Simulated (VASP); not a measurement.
# CsBr (Pm-3m) in VASP: notebook

Runs on CsBr. Level: PBE. Tasks: single point.

Program: VASP 6.6.1. These are calculated values, not measurements. Logs are shortened: lines on timing, memory, paths and dates and some standing lists are left out, and cuts for length are marked.

## 1. The cell of the first run

It takes space group Pm-3m (No. 221, cubic). Conventional cell: a = 4.206 Å, b = 4.206 Å, c = 4.206 Å, α = 90.00°, β = 90.00°, γ = 90.00°. Cs (site symmetry m-3m) has 8 Br at 3.64 Å and 6 Cs at 4.21 Å within 4.8 Å. Br (site symmetry m-3m) has 8 Cs at 3.64 Å and 6 Br at 4.21 Å within 4.8 Å.

## 2. Single point, PBE (volume scaled by 0.88)

Input file INCAR:

```
SYSTEM = CsBr
ALGO = Normal
EDIFF = 1E-6
ENCUT = 500
GGA = PE
GGA_COMPAT = .False.
ISIF = 2
ISMEAR = 0
LASPH = .True.
LCHARG = .False.
LREAL = .False.
LWAVE = .False.
NBANDS = 15
NELM = 120
PREC = Accurate
SIGMA = 0.02
```

Input file KPOINTS:

```
k-points
0
Gamma
  6 6 6
  0 0 0
```

Input file POSCAR:

```
CsBr
1.0
    4.2062056734      0.0000000000      0.0000000000
    0.0000000000      4.2062056734      0.0000000000
    0.0000000000      0.0000000000      4.2062056734
Cs Br
1 1
Direct
    0.0000000000      0.0000000000      0.0000000000
    0.5000000000      0.5000000000      0.5000000000
```

Potentials or basis: VASP PAW PBE potentials, release 64 (Cs_sv, Br).

Command:

```
$ cat potpaw_PBE.64/Cs_sv/POTCAR potpaw_PBE.64/Br/POTCAR > POTCAR
$ mpirun -np 1 vasp_std > vasp.out
```

OUTCAR:

```text
SYSTEM = CsBr
   EDIFF = 1E-6
   ENCUT = 500
   GGA = PE
   ISIF = 2
   ISMEAR = 0
   LASPH = .True.
   LREAL = .False.
   NELM = 120
   PREC = Accurate

 ion  position               nearest neighbor table
   1  0.000  0.000  0.000-
   2  0.500  0.500  0.500-

  LATTYP: Found a simple cubic cell.
 ALAT       =     4.2062056734

  Lattice vectors:

 A1 = (   4.2062056734,   0.0000000000,   0.0000000000)
 A2 = (   0.0000000000,   4.2062056734,   0.0000000000)
 A3 = (   0.0000000000,   0.0000000000,   4.2062056734)

Analysis of symmetry for initial positions (statically):
=====================================================================
 Subroutine PRICEL returns:
 Original cell was already a primitive cell.

 Routine SETGRP: Setting up the symmetry group for a
 simple cubic supercell.

 Subroutine GETGRP returns: Found 48 space group operations
 (whereof 48 operations were pure point group operations)
 out of a pool of 48 trial point group operations.

The static configuration has the point symmetry O_h .

Analysis of symmetry for dynamics (positions and initial velocities):
=====================================================================
 Subroutine PRICEL returns:
 Original cell was already a primitive cell.

 Routine SETGRP: Setting up the symmetry group for a
 simple cubic supercell.

 Subroutine GETGRP returns: Found 48 space group operations
 (whereof 48 operations were pure point group operations)
 out of a pool of 48 trial point group operations.

The dynamic configuration has the point symmetry O_h .

 Subroutine INISYM returns: Found 48 space group operations
 (whereof 48 operations are pure point group operations),
 and found     1 'primitive' translations

----------------------------------------------------------------------------------------

                                     Primitive cell

  volume of cell :      74.4169

  direct lattice vectors                    reciprocal lattice vectors
     4.206205673  0.000000000  0.000000000     0.237743962  0.000000000  0.000000000
     0.000000000  4.206205673  0.000000000     0.000000000  0.237743962  0.000000000
     0.000000000  0.000000000  4.206205673     0.000000000  0.000000000  0.237743962

  length of vectors
     4.206205673  4.206205673  4.206205673     0.237743962  0.237743962  0.237743962

  position of ions in fractional coordinates (direct lattice)
     0.000000000  0.000000000  0.000000000
     0.500000000  0.500000000  0.500000000

  ion indices of the primitive-cell ions
   primitive index   ion index
                 1           1
                 2           2

----------------------------------------------------------------------------------------

 KPOINTS: k-points

Automatic generation of k-mesh.
 Grid dimensions read from file:
 generate k-points for:    6    6    6

 Generating k-lattice:

  Cartesian coordinates                     Fractional coordinates (reciprocal lattice)
     0.039623994  0.000000000  0.000000000     0.166666667  0.000000000  0.000000000
     0.000000000  0.039623994  0.000000000     0.000000000  0.166666667  0.000000000
     0.000000000  0.000000000  0.039623994     0.000000000  0.000000000  0.166666667

  Length of vectors
     0.039623994  0.039623994  0.039623994

  Shift w.r.t. Gamma in fractional coordinates (k-lattice)
     0.000000000  0.000000000  0.000000000

 Subroutine IBZKPT returns following result:
 ===========================================

 Found     20 irreducible k-points:

 Following reciprocal coordinates:
            Coordinates               Weight
  0.000000  0.000000  0.000000      1.000000
  0.166667  0.000000  0.000000      6.000000
  0.333333  0.000000  0.000000      6.000000
  0.500000  0.000000  0.000000      3.000000
  0.166667  0.166667  0.000000     12.000000
  0.333333  0.166667  0.000000     24.000000
[... 12 lines left out ...]
  0.500000  0.500000  0.333333      6.000000
  0.500000  0.500000  0.500000      1.000000
   k-points           NKPTS =     20   k-points in BZ     NKDIM =     20   number of bands    NBANDS=     15
   number of dos      NEDOS =    301   number of ions     NIONS =      2
   total plane-waves  NPLWV =  32768
   dimension x,y,z NGX =    32 NGY =   32 NGZ =   32
   dimension x,y,z NGXF=    64 NGYF=   64 NGZF=   64
   ions per type =               1   1
   NGX,Y,Z   is equivalent  to a cutoff of  12.65, 12.65, 12.65 a.u.
   NGXF,Y,Z  is equivalent  to a cutoff of  25.30, 25.30, 25.30 a.u.
 SYSTEM =  CsBr
   PREC   = accura    normal or accurate (medium, high low for compatibility)
   ISTART =      0    job   : 0-new  1-cont  2-samecut
   ICHARG =      2    charge: 1-file 2-atom 10-const
   ISPIN  =      1    spin polarized calculation?
   LNONCOLLINEAR =      F non collinear calculations
   LSORBIT =      F    spin-orbit coupling
   LASPH  =      T    aspherical Exc in radial PAW
   ENCUT  =  500.0 eV  36.75 Ry    6.06 a.u.   7.67  7.67  7.67*2*pi/ulx,y,z
   NELM   =    120;   NELMIN=  2; NELMDL= -5     # of ELM steps
   EDIFF  = 0.1E-05   stopping-criterion for ELM
   LREAL  =      F    real-space projection
   EDIFFG = 0.1E-04   stopping-criterion for IOM
   NSW    =      0    number of steps for IOM
   IBRION =     -1    ionic relax: 0-MD 1-quasi-New 2-CG
   NFREE  =      0    steps in history (QN), initial steepest desc. (CG)
   ISIF   =      2    stress and relaxation
   ISYM   =      2    0-nonsym 1-usesym 2-fastsym
   POTIM  = 0.5000    time-step for ionic-motion
   TEBEG  =    0.0;   TEEND  =   0.0 temperature during run
   PSTRESS=    0.0 pullay stress
   NELECT =      16.0000    total number of electrons
   NUPDOWN=      -1.0000    fix difference up-down
   EMIN   =  10.00;   EMAX   =-10.00  energy-range for DOS
   EFERMI =   0.00;   METHOD = LEGACY
   ISMEAR =     0;   SIGMA  =   0.02  broadening in eV -4-tet -1-fermi 0-gaus
   EFERMI_NEDOS =   21; number of points for ismear=-14 and -15
   IALGO  =     38    algorithm
   IMIX   =      4    mixing-type and parameters
     AMIX     =   0.40;   BMIX     =  1.00
     AMIX_MAG =   1.60;   BMIX_MAG =  1.00
  volume/ion in A,a.u.               =      37.21       251.09
  Fermi-wavevector in a.u.,A,eV,Ry     =   0.980749  1.853346 13.087004  0.961868
  Thomas-Fermi vector in A             =   2.111702
   LORBIT       =      0    0 simple, 1 ext, 2 COOP (PROOUT), +10 PAW based schemes
   GGA     = PE    functional components
   LHFCALC =     F    Hartree Fock is set to
   AEXX    =    0.0000 exact exchange contribution
   IVDW    =     0    specifies the selected vdW correction
   LEPSILON=     F    determine dielectric tensor
   LRPA    =     F    only Hartree local field effects (RPA)
 non-spin polarized calculation
 Gauss-broadening in eV      SIGMA  =   0.02
  energy-cutoff  :      500.00
  volume of cell :       74.42
 maximum number of plane-waves:      1924
 NGX is ok and might be reduce to    32
   NGX = 15   NGY = 15   NGZ = 15

 number of electron      15.9999997 magnetization

 Free energy of the ion-electron system (eV)
  ---------------------------------------------------
  ext. energy  EPLUGINS =         0.00000000
  ---------------------------------------------------
  free energy    TOTEN  =        -5.96000523 eV

  energy without entropy =       -5.96000523  energy(sigma->0) =       -5.96000523

 E-fermi :   0.1928     XC(G=0):  -8.3284

 val. band max:        0.0102918660   @ k =   0.0000   0.0000   0.0000
 cond. band min:       4.7464186043   @ k =   0.0000   0.0000   0.0000
 fundamental gap:      4.7361267383
 Fermi energy:         0.1928007740

 k-point     1 :       0.0000    0.0000    0.0000
  band No.  band energies     occupation
      1     -19.7104      2.00000
      2     -12.4460      2.00000
      3      -6.2774      2.00000
      4      -6.2774      2.00000
      5      -6.2774      2.00000
      6       0.0103      2.00000
      7       0.0103      2.00000
      8       0.0103      2.00000
      9       4.7464      0.00000
     10       4.8426      0.00000
     11       4.8426      0.00000
     12       9.2969      0.00000
     13       9.2969      0.00000
     14       9.2969      0.00000
     15      12.3021      0.00000

 k-point     2 :       0.1667    0.0000    0.0000
  band No.  band energies     occupation
      1     -19.6933      2.00000
      2     -12.4536      2.00000
      3      -6.3951      2.00000
      4      -6.2452      2.00000
      5      -6.2452      2.00000
      6      -0.4449      2.00000
      7      -0.0541      2.00000
      8      -0.0541      2.00000
      9       5.0309      0.00000
     10       5.4406      0.00000
     11       5.5113      0.00000
     12       9.1502      0.00000
     13       9.1502      0.00000
     14       9.4505      0.00000
     15      10.8428      0.00000

 k-point     3 :       0.3333    0.0000    0.0000
  band No.  band energies     occupation
      1     -19.6587      2.00000
      2     -12.4715      2.00000
      3      -6.6032      2.00000
      4      -6.1788      2.00000
      5      -6.1788      2.00000
      6      -1.1551      2.00000
      7      -0.1874      2.00000
      8      -0.1874      2.00000
      9       5.5334      0.00000
     10       6.8155      0.00000
     11       7.0646      0.00000
     12       9.0550      0.00000
     13       9.0550      0.00000
     14       9.1293      0.00000
     15       9.8336      0.00000

 k-point     4 :       0.5000    0.0000    0.0000
  band No.  band energies     occupation
      1     -19.6411      2.00000
      2     -12.4819      2.00000
      3      -6.6951      2.00000
      4      -6.1445      2.00000
      5      -6.1445      2.00000
      6      -1.4534      2.00000
      7      -0.2564      2.00000
      8      -0.2564      2.00000
      9       5.9289      0.00000
     10       7.5848      0.00000
     11       8.1005      0.00000
     12       8.3134      0.00000
     13       9.1174      0.00000
     14       9.1174      0.00000
     15      10.0926      0.00000
[... 235 lines left out ...]
 k-point    18 :       0.5000    0.3333    0.3333
  band No.  band energies     occupation
      1     -19.5567      2.00000
      2     -12.2919      2.00000
      3      -6.8257      2.00000
      4      -6.6732      2.00000
      5      -6.6022      2.00000
      6      -1.0968      2.00000
      7      -1.0446      2.00000
      8      -0.7490      2.00000
      9       7.1202      0.00000
     10       7.3218      0.00000
     11       8.1125      0.00000
     12       8.4013      0.00000
     13       9.1826      0.00000
     14      10.0048      0.00000
     15      11.9197      0.00000

 k-point    19 :       0.5000    0.5000    0.3333
  band No.  band energies     occupation
      1     -19.5428      2.00000
      2     -12.2641      2.00000
      3      -6.8021      2.00000
      4      -6.8021      2.00000
      5      -6.5842      2.00000
      6      -1.1477      2.00000
      7      -1.1477      2.00000
      8      -1.0593      2.00000
      9       7.7852      0.00000
     10       7.8770      0.00000
     11       8.0270      0.00000
     12       8.0270      0.00000
     13      10.2353      0.00000
     14      10.2353      0.00000
     15      11.6653      0.00000

 k-point    20 :       0.5000    0.5000    0.5000
  band No.  band energies     occupation
      1     -19.5292      2.00000
      2     -12.2401      2.00000
      3      -6.7404      2.00000
      4      -6.7404      2.00000
      5      -6.7404      2.00000
      6      -1.3285      2.00000
      7      -1.3285      2.00000
      8      -1.3285      2.00000
      9       8.5982      0.00000
     10       8.5982      0.00000
     11       8.5982      0.00000
     12       9.4668      0.00000
     13       9.4668      0.00000
     14       9.4668      0.00000
     15      11.7229      0.00000

------------------------ aborting loop because EDIFF is reached ----------------------------------------

  FORCE on cell =-STRESS in cart. coord.  units (eV):
  Direction    XX          YY          ZZ          XY          YZ          ZX
  --------------------------------------------------------------------------------------
  -------------------------------------------------------------------------------------
  Total        1.0372015      1.0372015      1.0372015     -0.0000000     -0.0000000     -0.0000000
  in kB       22.3306942     22.3306942     22.3306942     -0.0000000     -0.0000000     -0.0000000
  external PRESSURE =      22.3306942 kB  Pullay stress =       0.0000000 kB

 VOLUME and BASIS-vectors are now :
 -----------------------------------------------------------------------------
  energy-cutoff  :      500.00
  volume of cell :       74.42
      direct lattice vectors                 reciprocal lattice vectors
     4.206205673  0.000000000  0.000000000     0.237743962  0.000000000  0.000000000
     0.000000000  4.206205673  0.000000000     0.000000000  0.237743962  0.000000000
     0.000000000  0.000000000  4.206205673     0.000000000  0.000000000  0.237743962

 POSITION                                       TOTAL-FORCE (eV/Angst)
 -----------------------------------------------------------------------------------
      0.00000      0.00000      0.00000         0.000000      0.000000      0.000000
      2.10310      2.10310      2.10310         0.000000      0.000000      0.000000
 -----------------------------------------------------------------------------------
    total drift:                                0.000000      0.000000     -0.000000

  FREE ENERGIE OF THE ION-ELECTRON SYSTEM (eV)
  ---------------------------------------------------
  free  energy   TOTEN  =        -5.9600052301 eV

  energy  without entropy=       -5.9600052301  energy(sigma->0) =       -5.96000523
```

It took 7.8 s on 1 thread of Intel Xeon 6975P-C (Granite Rapids), shared host; peak memory 0.18 GiB.

What came out:

- Free energy: -5.9600 eV
- Pressure: 2.2 GPa
- Band gap on the k mesh: 4.74 eV, direct

Caveat: spin-orbit coupling is left out, which moves the levels of the heavy elements. A k mesh can miss the band edges.

## 3. Single point, PBE (volume scaled by 0.91)

Input file INCAR:

```
PREC = Accurate
ENCUT = 500
EDIFF = 1E-6
ISMEAR = 0
SIGMA = 0.02
LREAL = False
LASPH = True
NELM = 120
ALGO = Normal
ISIF = 2
LWAVE = False
LCHARG = True
GGA = PE
LELF = True
LVHAR = True
NBANDS = 15
GGA_COMPAT = False
```

Input file KPOINTS:

```
regular mesh
0
Gamma
  6 6 6
```

Input file POSCAR:

```
CsBr
1.0
    4.2534703674      0.0000000000      0.0000000000
    0.0000000000      4.2534703674      0.0000000000
    0.0000000000      0.0000000000      4.2534703674
Cs Br
1 1
Direct
    0.0000000000      0.0000000000      0.0000000000
    0.5000000000      0.5000000000      0.5000000000
```

Potentials or basis: VASP PAW PBE potentials, release 64 (Cs_sv, Br).

Command:

```
$ cat potpaw_PBE.64/Cs_sv/POTCAR potpaw_PBE.64/Br/POTCAR > POTCAR
$ mpirun -np 1 vasp_std > vasp.out
```

It took 8.3 s on 1 thread of Intel Xeon 6975P-C (Granite Rapids), shared host; peak memory 0.18 GiB.

The run converged. Its results:

```yaml
Free_energy: -5.9898 eV
Pressure: 1.5 GPa
Band_gap_on_the_k_mesh: 4.60 eV, direct
```

Levels at points of the mesh, in eV from the valence-band top:
| k point | band 6 | band 7 | band 8 | band 9 | band 10 | band 11 |
| --- | --- | --- | --- | --- | --- | --- |
| (0.00, 0.00, 0.00) | 0.00 | 0.00 | 0.00 | 4.60 | 4.88 | 4.88 |
| (0.50, 0.00, 0.00) | -1.38 | -0.23 | -0.23 | 5.93 | 7.42 | 7.90 |
| (0.50, 0.50, 0.00) | -0.59 | -0.59 | -0.01 | 5.28 | 5.51 | 7.25 |
| (0.50, 0.50, 0.50) | -1.24 | -1.24 | -1.24 | 8.43 | 8.43 | 8.43 |

Caveat: spin-orbit coupling is left out, which moves the levels of the heavy elements.
